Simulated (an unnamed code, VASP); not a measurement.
# Two plane-wave programs on C

```xyz
2
Lattice="0.0000 1.7657 1.7657 1.7657 0.0000 1.7657 1.7657 1.7657 0.0000" Properties=species:S:1:pos:R:3 pbc="T T T"
C     1.7657    1.7657    1.7657
C     2.6486    2.6486    2.6486
```

Alike in both runs: functional LDA; k mesh 12 × 12 × 12; occupations gaussian, width 0.02 eV; no spin polarisation.

The unnamed code relaxed the structure, and its values are those at the end. VASP's run is a single point on that final structure, the one shown.

|  | VASP | unnamed code |
| --- | --- | --- |
| version | VASP 6.6.1 | unnamed code |
| potentials or method | VASP PAW LDA potentials, release 64 (C_h), cutoff 910 eV | scalar-relativistic, plane waves, PAW |
| valence electrons in the cell | 8 | 8 |

```tsv
	VASP	unnamed code	unnamed code less VASP
gap on the k mesh at the Fermi level (eV)	4.20	4.20	+0.002
least direct gap on the mesh (eV)	5.63	5.62	-0.004
```

LDA's correlation is that of Perdew and Zunger in VASP and of Perdew and Wang (1992) in the unnamed code.

Noted on VASP's run: the cutoff is short for stress, so the pressure is rough.

Run times:

|  | unnamed code | VASP |
| --- | --- | --- |
| wall time | 1.3 s | not given |
| run on | 2 threads | 1 core |
| processor | AMD EPYC 7R43 (Zen 3) | AMD EPYC 7R13 (Zen 3) |
| launch command | `dft run input.yaml --threads 2 --pin off --max-ram 6144MiB --backend cpu --events-out ev --progress --plain --runs-dir out` | `mpirun -np 1 vasp_std > vasp.out` |

Each time is that of a single run on a host shared with other jobs, which can slow it. The unnamed code's time covers its whole relaxation, of 3 steps. The unnamed code was a development build.
